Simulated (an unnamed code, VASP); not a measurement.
## One calculation of Ta2C, two programs

Contents of INCAR:

```
SYSTEM = Ta2C
  ALGO = Normal
  EDIFF = 1E-6
  ENCUT = 520
  GGA = PS
  ISIF = 2
  ISMEAR = 0
  LASPH = .True.
  LCHARG = .False.
  LREAL = .False.
  LWAVE = .False.
  NBANDS = 20
  NELM = 60
  PREC = Accurate
  SIGMA = 0.15
```

The input KPOINTS:

```
k-points
0
Gamma
  18 18 10
  0 0 0
```

Contents of POSCAR:

```
Ta2C
1.0
    3.2500657396      0.0000000000      0.0000000000
   -1.6250328698      2.8146394945      0.0000000000
    0.0000000000      0.0000000000      4.7980532726
Ta C
2 1
Direct
    0.3333333333      0.6666666667      0.2528761934
    0.6666666667      0.3333333333      0.7471238066
    0.0000000000      0.0000000000      0.0000000000
```

Input for the unnamed code:

```yaml
crystal:
  lattice:
    - [3.2500657396, 0.0, 0.0]
    - [-1.6250328698, 2.8146394945, 0.0]
    - [0.0, 0.0, 4.7980532726]
  atoms:
    - { symbol: Ta, position: [0.3333333333, 0.6666666667, 0.2528761934] }
    - { symbol: Ta, position: [0.6666666667, 0.3333333333, 0.7471238066] }
    - { symbol: C, position: [0.0, 0.0, 0.0] }
basis:
  ecutwfc: 420
kpoints:
  mp_grid: { grid: [18, 18, 10] }
hamiltonian:
  xc: pbesol
scf:
  occupations: { method: gaussian, width: 0.15 }
output:
  forces: true
  stress: true
  eigenvalues: true
```

Change from the starting cell: strain +0.050 along x and y, -0.025 along z, atoms carried along.

Alike in both runs: task single point; functional PBEsol; k mesh 18 × 18 × 10; occupations gaussian, width 0.15 eV; no spin polarisation.

|  | VASP | unnamed code |
| --- | --- | --- |
| version | VASP 6.6.1 | unnamed code |
| potentials or method | VASP PAW PBE potentials, release 64 (Ta_pv, C) | scalar-relativistic, plane waves, PAW |
| plane-wave cutoff (eV) | 520 | 420 |
| valence electrons in the cell | 26 | 30 |

```tsv
	VASP	unnamed code	unnamed code less VASP
gap on the k mesh at the Fermi level (eV)	none	none	-
pressure (GPa)	-16.7	-17.0	-0.33
traceless stress, the component that is largest in VASP (GPa)	15.00	15.07	+0.070
rms of the force components (eV/Å)	0.206	0.223	+0.0175
```

VASP's potentials were made for PBE, not for PBEsol. Atom by atom the forces differ by 0.017 eV/Å (rms over components). A gap of «none» marks a metal or a gap that the smearing closes. VASP's potentials hold 26 valence electrons a cell and the unnamed code's 30, so a difference there can come from the potentials and not from the codes.

Spin-orbit coupling is off throughout.

How long it took:

|  | unnamed code | VASP |
| --- | --- | --- |
| wall time | 2.5 s | not given |
| run on | 2 threads | 1 core |
| processor | AMD EPYC 9R45 (Zen 5) | Intel Xeon 8259CL |
| launch command | `dft run input.yaml --threads 2 --pin off --max-ram 5120MiB --backend cpu --events-out ev --progress --plain --runs-dir out` | `mpirun -np 1 vasp_std > vasp.out` |

Each time is that of a single run on a host shared with other jobs, which can slow it. A run may also have computed things that aren't shown. The unnamed code was a development build. These times show the scale of the cost.
